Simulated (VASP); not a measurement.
# SnO (Pm) in VASP: single point with PBEsol+D3(BJ)

Aim: the single point of SnO with PBEsol+D3(BJ).

All numbers are computed with VASP 6.6.1; they aren't measurements. Logs are shortened: lines on timing, memory, paths and dates and some standing lists are left out, and cuts for length are marked.

### 1 The cell of the first run

It takes space group Pm (No. 6, monoclinic). Conventional cell: a = 3.802 Å, b = 3.802 Å, c = 4.836 Å, α = 90.00°, β = 90.00°, γ = 90.00°. Within 2.8 Å of Sn (site symmetry m) lie 4 O at 2.00 to 2.73 Å. Within 2.9 Å of Sn (site symmetry m) lie 4 O at 2.22 Å. O (site symmetry m) has 4 Sn at 2.00 to 2.73 Å and 4 O at 2.69 Å within 2.8 Å. O (site symmetry m) has 4 Sn at 2.22 to 2.39 Å and 4 O at 2.69 Å within 2.9 Å.

### 2 Single point, PBEsol+D3(BJ) (atom 1 (Sn) moved by (-0.450, +0.225) A along y and z)

Input file INCAR:

```
PREC = Accurate ; ENCUT = 520
EDIFF = 1E-7 ; ISMEAR = 0
SIGMA = 0.15 ; LREAL = False
LASPH = True ; NELM = 80
ALGO = Normal ; ISIF = 2
LWAVE = False ; LCHARG = True
GGA = PS ; IVDW = 12
LELF = True ; LVHAR = True
NBANDS = 28
```

Input file KPOINTS:

```
Automatic mesh
0
Gamma
  12 12 10
```

Input file POSCAR:

```
SnO
1.0
    3.8020000000      0.0000000000      0.0000000000
    0.0000000000      3.8020000000      0.0000000000
    0.0000000000      0.0000000000      4.8360000000
Sn O
2 2
Direct
    0.0000000000      0.3816412415      0.2850260546
    0.5000000000      0.0000000000      0.7615000000
    0.0000000000      0.0000000000      0.0000000000
    0.5000000000      0.5000000000      0.0000000000
```

Potentials or basis: VASP PAW PBE potentials, release 64 (Sn_d, O).

Command:

```console
$ cat potpaw_PBE.64/Sn_d/POTCAR potpaw_PBE.64/O/POTCAR > POTCAR
$ mpirun -np 1 vasp_std > vasp.out
```

OUTCAR:

```text
PREC = Accurate
   ENCUT = 520
   EDIFF = 1E-7
   ISMEAR = 0
   LREAL = False
   LASPH = True
   NELM = 80
   ISIF = 2
   GGA = PS
   IVDW = 12
 IVDW          = 12

 ion  position               nearest neighbor table
   1  0.000  0.382  0.285-   3 2.00   4 2.39   4 2.39   3 2.73   2 3.32   2 3.32   2 3.48   2 3.48

   2  0.500  0.000  0.761-   3 2.22   4 2.22   4 2.22   3 2.22   1 3.32   1 3.32   1 3.48   1 3.48

   3  0.000  0.000  0.000-   1 2.00   2 2.22   2 2.22   1 2.73
   4  0.500  0.500  0.000-   2 2.22   2 2.22   1 2.39   1 2.39

  LATTYP: Found a simple tetragonal cell.
 ALAT       =     3.8020000000
 C/A-ratio  =     1.2719621252

  Lattice vectors:

 A1 = (   3.8020000000,   0.0000000000,   0.0000000000)
 A2 = (   0.0000000000,   3.8020000000,   0.0000000000)
 A3 = (   0.0000000000,   0.0000000000,   4.8360000000)

Analysis of symmetry for initial positions (statically):
=====================================================================
 Subroutine PRICEL returns:
 Original cell was already a primitive cell.

 Routine SETGRP: Setting up the symmetry group for a
 simple tetragonal supercell.

 Subroutine GETGRP returns: Found  2 space group operations
 (whereof  2 operations were pure point group operations)
 out of a pool of 16 trial point group operations.

The static configuration has the point symmetry C_1h.

Analysis of symmetry for dynamics (positions and initial velocities):
=====================================================================
 Subroutine PRICEL returns:
 Original cell was already a primitive cell.

 Routine SETGRP: Setting up the symmetry group for a
 simple tetragonal supercell.

 Subroutine GETGRP returns: Found  2 space group operations
 (whereof  2 operations were pure point group operations)
 out of a pool of 16 trial point group operations.

The dynamic configuration has the point symmetry C_1h.

 Subroutine INISYM returns: Found  2 space group operations
 (whereof  2 operations are pure point group operations),
 and found     1 'primitive' translations

----------------------------------------------------------------------------------------

                                     Primitive cell

  volume of cell :      69.9054

  direct lattice vectors                    reciprocal lattice vectors
     3.802000000  0.000000000  0.000000000     0.263019463  0.000000000  0.000000000
     0.000000000  3.802000000  0.000000000     0.000000000  0.263019463  0.000000000
     0.000000000  0.000000000  4.836000000     0.000000000  0.000000000  0.206782465

  length of vectors
     3.802000000  3.802000000  4.836000000     0.263019463  0.263019463  0.206782465

  position of ions in fractional coordinates (direct lattice)
     0.000000000  0.381641241  0.285026055
     0.500000000  0.000000000  0.761500000
     0.000000000  0.000000000  0.000000000
     0.500000000  0.500000000  0.000000000

  ion indices of the primitive-cell ions
   primitive index   ion index
                 1           1
                 2           2
                 3           3
                 4           4

----------------------------------------------------------------------------------------

 KPOINTS: Automatic mesh

Automatic generation of k-mesh.
 Grid dimensions read from file:
 generate k-points for:   12   12   10

 Generating k-lattice:

  Cartesian coordinates                     Fractional coordinates (reciprocal lattice)
     0.021918289  0.000000000  0.000000000     0.083333333  0.000000000  0.000000000
     0.000000000  0.021918289  0.000000000     0.000000000  0.083333333  0.000000000
     0.000000000  0.000000000  0.020678246     0.000000000  0.000000000  0.100000000

  Length of vectors
     0.021918289  0.021918289  0.020678246

  Shift w.r.t. Gamma in fractional coordinates (k-lattice)
     0.000000000  0.000000000  0.000000000

 Subroutine IBZKPT returns following result:
 ===========================================

 Found    434 irreducible k-points:

 Following reciprocal coordinates:
            Coordinates               Weight
  0.000000  0.000000  0.000000      1.000000
  0.083333  0.000000  0.000000      2.000000
  0.000000  0.083333  0.000000      2.000000
  0.166667  0.000000  0.000000      2.000000
  0.000000  0.166667  0.000000      2.000000
  0.250000  0.000000  0.000000      2.000000
[... 16 lines left out ...]
  0.500000  0.083333  0.000000      2.000000
 -0.083333  0.500000  0.000000      2.000000
 [... further k-points ...]
   k-points           NKPTS =    434   k-points in BZ     NKDIM =    434   number of bands    NBANDS=     28
   number of dos      NEDOS =    301   number of ions     NIONS =      4
   total plane-waves  NPLWV =  28224
   dimension x,y,z NGX =    28 NGY =   28 NGZ =   36
   dimension x,y,z NGXF=    56 NGYF=   56 NGZF=   72
   ions per type =               2   2
   NGX,Y,Z   is equivalent  to a cutoff of  12.24, 12.24, 12.38 a.u.
   NGXF,Y,Z  is equivalent  to a cutoff of  24.49, 24.49, 24.75 a.u.
 SYSTEM =  unknown system
   PREC   = accura    normal or accurate (medium, high low for compatibility)
   ISTART =      0    job   : 0-new  1-cont  2-samecut
   ICHARG =      2    charge: 1-file 2-atom 10-const
   ISPIN  =      1    spin polarized calculation?
   LNONCOLLINEAR =      F non collinear calculations
   LSORBIT =      F    spin-orbit coupling
   LASPH  =      T    aspherical Exc in radial PAW
   ENCUT  =  520.0 eV  38.22 Ry    6.18 a.u.   7.07  7.07  8.99*2*pi/ulx,y,z
   NELM   =     80;   NELMIN=  2; NELMDL= -5     # of ELM steps
   EDIFF  = 0.1E-06   stopping-criterion for ELM
   LREAL  =      F    real-space projection
   EDIFFG = 0.1E-05   stopping-criterion for IOM
   NSW    =      0    number of steps for IOM
   IBRION =     -1    ionic relax: 0-MD 1-quasi-New 2-CG
   NFREE  =      0    steps in history (QN), initial steepest desc. (CG)
   ISIF   =      2    stress and relaxation
   ISYM   =      2    0-nonsym 1-usesym 2-fastsym
   POTIM  = 0.5000    time-step for ionic-motion
   TEBEG  =    0.0;   TEEND  =   0.0 temperature during run
   PSTRESS=    0.0 pullay stress
   NELECT =      40.0000    total number of electrons
   NUPDOWN=      -1.0000    fix difference up-down
   EMIN   =  10.00;   EMAX   =-10.00  energy-range for DOS
   EFERMI =   0.00;   METHOD = LEGACY
   ISMEAR =     0;   SIGMA  =   0.15  broadening in eV -4-tet -1-fermi 0-gaus
   EFERMI_NEDOS =   21; number of points for ismear=-14 and -15
   IALGO  =     38    algorithm
   IMIX   =      4    mixing-type and parameters
     AMIX     =   0.40;   BMIX     =  1.00
     AMIX_MAG =   1.60;   BMIX_MAG =  1.00
  volume/ion in A,a.u.               =      17.48       117.94
  Fermi-wavevector in a.u.,A,eV,Ry     =   1.359121  2.568365 25.132801  1.847209
  Thomas-Fermi vector in A             =   2.485896
   LORBIT       =      0    0 simple, 1 ext, 2 COOP (PROOUT), +10 PAW based schemes
   GGA     = PS    functional components
   LHFCALC =     F    Hartree Fock is set to
   AEXX    =    0.0000 exact exchange contribution
   IVDW    =    12    specifies the selected vdW correction
   LEPSILON=     F    determine dielectric tensor
   LRPA    =     F    only Hartree local field effects (RPA)
 non-spin polarized calculation
 Gauss-broadening in eV      SIGMA  =   0.15
  energy-cutoff  :      520.00
  volume of cell :       69.91
 maximum number of plane-waves:      1904
   NGX = 15   NGY = 15   NGZ = 17

 number of electron      39.9999987 magnetization

 Free energy of the ion-electron system (eV)
  ---------------------------------------------------
  ext. energy  EPLUGINS =         0.00000000
  ---------------------------------------------------
  free energy    TOTEN  =       -23.66413100 eV

  energy without entropy =      -23.66067123  energy(sigma->0) =      -23.66240111

 E-fermi :   6.8258     XC(G=0): -10.5422

 val. band max:        6.8033338156   @ k =   0.5000   0.4167   0.0000
 cond. band min:       6.8439019621   @ k =  -0.0833  -0.0833   0.1000
 fundamental gap:      0.0405681465
 Fermi energy:         6.8258201641

 k-point     1 :       0.0000    0.0000    0.0000
  band No.  band energies     occupation
      1     -15.0130      2.00000
      2     -14.6942      2.00000
      3     -14.6609      2.00000
      4     -14.6191      2.00000
      5     -14.5756      2.00000
      6     -14.5596      2.00000
[... 20 lines left out ...]
     27      13.1741      0.00000
     28      14.2840      0.00000

 k-point     2 :       0.0833    0.0000    0.0000
  band No.  band energies     occupation
      1     -15.0129      2.00000
      2     -14.6961      2.00000
      3     -14.6637      2.00000
      4     -14.6164      2.00000
      5     -14.5769      2.00000
      6     -14.5573      2.00000
[... 20 lines left out ...]
     27      13.7624      0.00000
     28      14.4064      0.00000

 k-point     3 :       0.0000    0.0833    0.0000
  band No.  band energies     occupation
      1     -15.0124      2.00000
      2     -14.6953      2.00000
      3     -14.6607      2.00000
      4     -14.6161      2.00000
      5     -14.5752      2.00000
      6     -14.5587      2.00000
[... 20 lines left out ...]
     27      13.3026      0.00000
     28      14.6064      0.00000

 k-point     4 :       0.1667    0.0000    0.0000
  band No.  band energies     occupation
      1     -15.0132      2.00000
      2     -14.7048      2.00000
      3     -14.6683      2.00000
      4     -14.6097      2.00000
      5     -14.5783      2.00000
      6     -14.5534      2.00000
[... 578 lines left out ...]
     27      14.6003      0.00000
     28      15.3819      0.00000

 k-point    23 :       0.5000    0.0833    0.0000
  band No.  band energies     occupation
      1     -15.0257      2.00000
      2     -14.7767      2.00000
      3     -14.6526      2.00000
      4     -14.5977      2.00000
      5     -14.5654      2.00000
      6     -14.5546      2.00000
[... 20 lines left out ...]
     27      15.2241      0.00000
     28      15.4340      0.00000

 k-point    24 :      -0.0833    0.5000    0.0000
  band No.  band energies     occupation
      1     -15.0169      2.00000
      2     -14.7301      2.00000
      3     -14.6644      2.00000
      4     -14.6194      2.00000
      5     -14.5675      2.00000
      6     -14.5533      2.00000
[... 20 lines left out ...]
     27      14.8880      0.00000
     28      15.0727      0.00000

 [... further k-points ...]

------------------------ aborting loop because EDIFF is reached ----------------------------------------

 Edisp (eV)   -0.86576

 E8    (eV) :    -0.5729

  FORCE on cell =-STRESS in cart. coord.  units (eV):
  Direction    XX          YY          ZZ          XY          YZ          ZX
  --------------------------------------------------------------------------------------
  -------------------------------------------------------------------------------------
  Total      -2.13647    -0.58360    -3.13950     0.00000     1.95561     0.00000
  in kB     -48.96627   -13.37571   -71.95502     0.00000    44.82103     0.00000
  external pressure =      -44.77 kB  Pullay stress =        0.00 kB

 VOLUME and BASIS-vectors are now :
 -----------------------------------------------------------------------------
  energy-cutoff  :      520.00
  volume of cell :       69.91
      direct lattice vectors                 reciprocal lattice vectors
     3.802000000  0.000000000  0.000000000     0.263019463  0.000000000  0.000000000
     0.000000000  3.802000000  0.000000000     0.000000000  0.263019463  0.000000000
     0.000000000  0.000000000  4.836000000     0.000000000  0.000000000  0.206782465

 POSITION                                       TOTAL-FORCE (eV/Angst)
 -----------------------------------------------------------------------------------
      0.00000      1.45100      1.37839         0.000000      1.708657     -1.005089
      1.90100      0.00000      3.68261         0.000000     -0.336016      1.122800
      0.00000      0.00000      0.00000         0.000000     -0.863289     -0.635840
      1.90100      1.90100      0.00000         0.000000     -0.509351      0.518129
 -----------------------------------------------------------------------------------
    total drift:                                0.000000     -0.000127      0.000269

  FREE ENERGIE OF THE ION-ELECTRON SYSTEM (eV)
  ---------------------------------------------------
  free  energy   TOTEN  =       -24.5298938595 eV

  energy  without entropy=      -24.5264340896  energy(sigma->0) =      -24.52816397
```

It took 11 min on 1 thread of Intel Xeon Platinum 8259CL at 2.50GHz (Skylake/Cascade Lake), shared host; peak memory 0.71 GiB.

Results:

| Property | Result |
| --- | --- |
| Free energy | -24.5299 eV |
| Pressure | -4.5 GPa |
| Largest force | 1.982 eV/Å |
| Band gap on the k mesh | zero (bands 20 and 21 overlap by 0.60 eV) |
| Dispersion energy per atom | -0.216 eV |

Forces on the atoms (eV/Å):
```
Sn   0.000  1.709 -1.005
Sn   0.000 -0.336  1.123
O    0.000 -0.863 -0.636
O    0.000 -0.509  0.518
```

Stress tensor (GPa, compression positive):
```
-4.90  0.00  0.00
 0.00 -1.34  4.48
 0.00  4.48 -7.20
```

Levels at points of the mesh, in eV from the Fermi level:
| k point | band 17 | band 18 | band 19 | band 20 | band 21 | band 22 | band 23 | band 24 |
| --- | --- | --- | --- | --- | --- | --- | --- | --- |
| (0.00, 0.00, 0.00) | -3.29 | -2.32 | -2.32 | 0.19 | 2.33 | 3.92 | 3.99 | 5.32 |
| (0.50, 0.00, 0.00) | -4.09 | -3.66 | -2.88 | -2.85 | 2.85 | 2.95 | 5.84 | 5.96 |
| (0.00, 0.50, 0.00) | -4.48 | -3.56 | -3.38 | -2.35 | 3.04 | 3.39 | 4.90 | 6.04 |
| (0.50, 0.50, 0.00) | -2.60 | -2.10 | -1.91 | -1.63 | -0.40 | -0.23 | 3.99 | 4.05 |
| (0.00, 0.00, 0.50) | -2.92 | -2.46 | -2.34 | -2.19 | 2.03 | 2.32 | 3.19 | 3.95 |
| (0.50, 0.00, 0.50) | -4.17 | -3.82 | -2.05 | -1.50 | 2.29 | 2.76 | 4.85 | 5.35 |
| (0.00, 0.50, 0.50) | -4.55 | -3.53 | -2.12 | -1.39 | 2.32 | 2.79 | 4.04 | 6.02 |
| (0.50, 0.50, 0.50) | -3.01 | -2.93 | -2.02 | -1.59 | 1.62 | 2.05 | 4.15 | 4.16 |

Caveat: the cell differs from its parent crystal (atom 1 (Sn) moved by (-0.450, +0.225) A along y and z); the stress differs along the axes, from -7 to -1 GPa; semilocal functionals underestimate gaps, and a narrow one can read as zero; the PAW data sets were made with another functional, which shifts forces and pressure a little; spin-orbit coupling is left out, which moves the levels of the heavy elements.

The gap in the log of VASP goes by the Fermi energy; the results here count the filled bands.